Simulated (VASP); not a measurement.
The system is ZrC.

```
Zr C
1.0
     0.00000    2.36500    2.36500
     2.36500    0.00000    2.36500
     2.36500    2.36500    0.00000
Zr C
1 1
Cartesian
  2.3650 2.3650 2.3650
  0.0000 0.0000 0.0000
```

```yaml
Program: VASP 6.6.1
Task: relaxation of cell and atoms
Functional: PBEsol
Potentials_or_basis: VASP PAW PBE potentials, release 64 (Zr_sv, C)
Cutoff: 600 eV
k_mesh: 17 × 17 × 17
Occupations: methfessel-paxton, width 0.05 eV
Spin: no spin polarisation
```

At the start: pressure -8.2 GPa; volume 13.23 Å³/atom.

**Question.** How do energy, volume and symmetry change on relaxing?

**Answer.** Over 3 steps the energy falls by 13.0 meV/atom and the volume is 12.75 Å³/atom (-3.6 %); space group Fm-3m (No. 225, to 0.1 Å) before and after.

The path:
| step | energy change (eV) | largest force (eV/Å) | pressure (GPa) | volume (Å³) |
| --- | --- | --- | --- | --- |
| 1 | 0.0000 | 0.0000 | -8.25 | 26.46 |
| 2 | 0.0501 | 0.0000 | 16.66 | 23.93 |
| 3 | -0.0260 | 0.0000 | -0.15 | 25.49 |

Final structure:
```
Zr C
1.0
     0.00000    2.33596    2.33596
     2.33596    0.00000    2.33596
     2.33596    2.33596    0.00000
Zr C
1 1
Direct
  0.50000 0.50000 0.50000
  0.00000 0.00000 0.00000
```

Caveat: the PAW data sets were made with another functional, which shifts forces and pressure a little.

Timing: the PBEsol cell relaxation behind this (2 atoms in its input) took 67 s (wall time) on one MPI rank of Intel Xeon 6975P-C (Granite Rapids). Launch command: `mpirun -np 1 vasp_std > vasp.out`. The host was shared with other jobs.
